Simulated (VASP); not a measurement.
C:

```
C
1.0
     0.00000    1.78578    1.78578
     1.78578    0.00000    1.78578
     1.78578    1.78578    0.00000
C
2
Direct
  0.00000 0.00000 0.00000
  0.25000 0.25000 0.25000
```

Base run:

```yaml
Program: VASP 6.6.1
Functional: PBEsol
Potentials_or_basis: VASP PAW PBE potentials, release 64 (C)
Cutoff: 600 eV
k_mesh: 13 × 13 × 13
Occupations: fermi-dirac, width 0.05 eV
Spin: no spin polarisation
```

Its results: band gap on the k mesh 4.00 eV, indirect (least direct gap 5.53 eV); pressure -6.2 GPa.

Question: The run is repeated on the same cell with these changes: functional from PBEsol to r2SCAN; cutoff from 600 eV to 660 eV. What comes out?

Answer: Band gap on the k mesh 4.33 eV, indirect (least direct gap 5.82 eV); pressure -4.1 GPa.

r2SCAN gives the wider gap, since meta-GGAs in the generalised Kohn-Sham scheme recover part of the derivative discontinuity.

Caveats: the PAW data sets were made with another functional, which shifts forces and pressure a little.

A k mesh can miss the band edges.

Wall time of the runs with 2 atoms in the input: PBEsol single point, 16 s; r2SCAN single point, 92 s. They ran on one MPI rank of AMD EPYC 7R43 (Zen 3). Launch command: `mpirun -np 1 vasp_std > vasp.out`. The times give a sense of scale, and aren't a controlled comparison. The hosts were shared, so the times are rough.
